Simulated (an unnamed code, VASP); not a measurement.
# Two plane-wave programs on K2Nb

Contents of POSCAR:

```
K2Nb
1.0
    0.0000000000      3.3472340000      3.3472340000
    3.3472340000      0.0000000000      3.3472340000
    3.3472340000      3.3472340000      0.0000000000
K Nb
2 1
Direct
    0.2500000000      0.2500000000      0.2500000000
    0.7500000000      0.7500000000      0.7500000000
    0.0000000000      0.0000000000      0.0000000000
```

Contents of INCAR.step1:

```
SYSTEM = K2Nb
PREC = Accurate ; ENCUT = 550
ISMEAR = -1 ; SIGMA = 0.1
LREAL = .FALSE. ; LASPH = .TRUE.
NELM = 120 ; NBANDS = 22
GGA = PE ; ALGO = Normal
EDIFF = 1E-5 ; LWAVE = .TRUE.
LCHARG = .FALSE. ; GGA_COMPAT = .FALSE.
```

Contents of INCAR.step2:

```
SYSTEM = K2Nb
PREC = Accurate ; ENCUT = 550
EDIFF = 1E-6 ; ISMEAR = -1
SIGMA = 0.1 ; LREAL = .FALSE.
LASPH = .TRUE. ; NELM = 120
ALGO = Normal ; ISIF = 2
LWAVE = .FALSE. ; LCHARG = .FALSE.
METAGGA = R2SCAN ; LMIXTAU = .TRUE.
NBANDS = 22 ; ISTART = 1
GGA_COMPAT = .FALSE.
```

File KPOINTS:

```
Automatic mesh
0
G
  9 9 9
  0 0 0
```

Input for the unnamed code:

```yaml
crystal:
  lattice:
    - [0.0, 3.347234, 3.347234]
    - [3.347234, 0.0, 3.347234]
    - [3.347234, 3.347234, 0.0]
  atoms:
    - { symbol: K, position: [0.25, 0.25, 0.25] }
    - { symbol: K, position: [0.75, 0.75, 0.75] }
    - { symbol: Nb, position: [0.0, 0.0, 0.0] }
  symmetry: { tolerance: 0.0003 }
kpoints:
  mp_grid: { grid: [9, 9, 9], shift: [0, 0, 0] }
  band_path:
    path:
      - [0.0, 0.0, 0.0]
      - [0.5, 0.0, 0.5]
      - [0.625, 0.25, 0.625]
      - [0.375, 0.375, 0.75]
      - [0.0, 0.0, 0.0]
      - [0.5, 0.5, 0.5]
      - [0.5, 0.25, 0.75]
      - [0.5, 0.0, 0.5]
    npoints: 8
magnetization:
  spin_polarized: false
scf:
  occupations: { method: fermi_dirac }
  lower_state_search: "off"
  max_iter: 200
hamiltonian:
  pseudopotentials: { kind: paw }
  xc: r2scan
basis:
  ecutwfc: 500
  fft_grid_basis: typed
output:
  forces: true
  stress: true
  eigenvalues: true
  bader: true
  populations: true
  elf: true
  write_potential: true
  volumetric_format: npy
  dos:
    e_range: [-12, 8]
    de: 0.05
    projected: { site_lists: { K: [K], Nb: [Nb] } }
checkpoint:
  read: saved_state
```

Alike in both runs: task single point; functional r2SCAN; k mesh 9 × 9 × 9; no spin polarisation.

```csv
,VASP,unnamed code
version,VASP 6.6.1,unnamed code
potentials or method,"VASP PAW PBE potentials, release 64 (K_sv, Nb_sv)",PAW plane waves
plane-wave cutoff (eV),550,500
occupations,"fermi-dirac, width 0.1 eV",fermi-dirac
valence electrons in the cell,31,31
```

|  | VASP | unnamed code | unnamed code less VASP |
| --- | --- | --- | --- |
| pressure (GPa) | 14.7 | 14.4 | -0.29 |

VASP's potentials were made for PBE, not for r2SCAN.
